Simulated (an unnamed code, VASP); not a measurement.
**P: VASP beside the unnamed code**

```
P
1.0
     3.29619    0.00000    0.00000
     0.00000    4.43916    0.00000
     0.00000    0.00000   21.74620
P
8
Cartesian
  1.6481 4.0729 4.5000
  0.0000 2.5858 4.5000
  1.6481 0.3663 6.6231
  0.0000 1.8533 6.6231
  2.4721 1.4760 9.8531
  0.8240 -0.0110 9.8531
  2.4721 -2.2306 11.9762
  0.8240 -0.7435 11.9762
```

Alike in both runs: task single point; functional PBE; dispersion D3(BJ); k mesh 8 × 6 × 1; occupations gaussian, width 0.05 eV; no spin polarisation.

|  | VASP | unnamed code |
| --- | --- | --- |
| version | VASP 6.6.1 | unnamed code |
| potentials or method | VASP PAW PBE potentials, release 64 (P) | scalar-relativistic, plane waves, PAW |
| plane-wave cutoff (eV) | 520 | 420 |
| valence electrons in the cell | 40 | 40 |

|  | VASP | unnamed code | unnamed code less VASP |
| --- | --- | --- | --- |
| gap on the k mesh at the Fermi level (eV) | 0.30 | 0.30 | -0.003 |
| least direct gap on the mesh (eV) | 0.35 | 0.35 | -0.004 |
| rms of the force components (eV/Å) | 0.058 | 0.066 | +0.0075 |

Atom by atom the forces differ by 0.032 eV/Å (rms over components).

Time and hardware:

|  | VASP | unnamed code |
| --- | --- | --- |
| wall time | not given | 25 s |
| run on | 1 core | 1 thread |
| processor | AMD EPYC 9R45 (Zen 5) | Arm Neoverse V1 |
| launch command | `mpirun -np 1 vasp_std > vasp.out` | `dft run input.yaml --threads 1 --pin off --max-ram 3072MiB --backend cpu --events-out ev --progress --plain --runs-dir out` |

Each run was timed once on a shared host, so it is rough. A run may also have computed things that aren't shown. The unnamed code was a development build. These times show the scale of the cost.
